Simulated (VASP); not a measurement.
A run of VASP 6.6.1 is set up as follows.

INCAR

```
SYSTEM = Fe
PREC = Accurate
ENCUT = 520
EDIFF = 1E-6
ISMEAR = -1
SIGMA = 0.1
LREAL = .FALSE.
LASPH = .TRUE.
NELM = 80
ALGO = Normal
ISIF = 2
LWAVE = .FALSE.
LCHARG = .FALSE.
GGA = B5
ALDAX = 1.0
AGGAX = 1.0
AGGAC = 1.0
ALDAC = 0.0
NBANDS = 24
```

File KPOINTS:

```
Automatic mesh
0
G
  16 16 5
  0 0 0
```

POSCAR

```
Fe
1.0
    2.4509795710      0.0000000000      0.0000000000
   -1.2254897855      2.1226105726      0.0000000000
    0.0000000000      0.0000000000      7.8798551475
Fe
4
Direct
    0.0000000000      0.0000000000      0.0000000000
    0.0000000000      0.0000000000      0.5000000000
    0.3333333333      0.6666666667      0.2500000000
    0.6666666667      0.3333333333      0.7500000000
```

Potentials or basis: VASP PAW PBE potentials, release 64 (Fe).

Run with:

```bash
$ cat potpaw_PBE.64/Fe/POTCAR > POTCAR
$ mpirun -np 1 vasp_std > vasp.out
```

(1) What does it give for the pressure?

(2) What does it give for the band gap on the k mesh?

Answers

(1) 11.4 GPa.

(2) zero (bands 16 and 17 overlap by 1.79 eV).

Caveat: the cell stands under pressure; the PAW data sets were made with another functional, which shifts forces and pressure a little; the run has no spin polarisation.

The BLYP single point behind this (4 atoms in its input) took 2 min (wall time) on one MPI rank of Intel Xeon 8259CL. The host was shared with other jobs.
